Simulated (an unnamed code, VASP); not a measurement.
**Two plane-wave programs on Ca2SiC6**

```
Ca Si C
1.0
     6.29142    0.00000    0.00000
    -3.14571    5.44853    0.00000
     0.00000    0.00000    4.79729
Ca Si C
2 1 6
Direct
  0.33333 0.66667 0.50000
  0.66667 0.33333 0.50000
  0.00000 0.00000 0.00000
  0.50000 0.00000 0.13185
  0.00000 0.50000 0.13185
  0.50000 0.50000 0.13185
  0.00000 0.50000 0.86815
  0.50000 0.00000 0.86815
  0.50000 0.50000 0.86815
```

Alike in both runs: functional PBE; k mesh 6 × 6 × 4; occupations gaussian, width 0.1 eV; no spin polarisation.

The unnamed code relaxed the structure, and its values are those at the end. VASP's run is a single point on that final structure, the one shown.

|  | VASP | unnamed code |
| --- | --- | --- |
| version | VASP 6.6.1 | unnamed code |
| potentials or method | VASP PAW PBE potentials, release 64 (Ca_sv, Si, C) | scalar-relativistic, plane waves, PAW |
| plane-wave cutoff (eV) | 520 | 420 |
| valence electrons in the cell | 48 | 48 |

|  | VASP | unnamed code | unnamed code less VASP |
| --- | --- | --- | --- |
| gap on the k mesh at the Fermi level (eV) | none | none | - |
| pressure (GPa) | 0.4 | 0.1 | -0.23 |
| rms of the force components (eV/Å) | 0.027 | 0.017 | -0.0097 |

A gap of «none» marks a metal or a gap that the smearing closes.

Run times:

|  | unnamed code | VASP |
| --- | --- | --- |
| wall time | 83 s | not given |
| run on | 1 thread | 1 core |
| processor | Arm Neoverse V1 | Intel Xeon Platinum 8488C (Sapphire Rapids) |
| launch command | `dft run input.yaml --threads 1 --pin off --max-ram 2560MiB --backend cpu --events-out ev --progress --plain --runs-dir out` | `mpirun -np 1 vasp_std > vasp.out` |

Each time is that of a single run on a host shared with other jobs, which can slow it. The unnamed code's time covers its whole relaxation, of 12 steps. The unnamed code was a development build. These times show the scale of the cost.
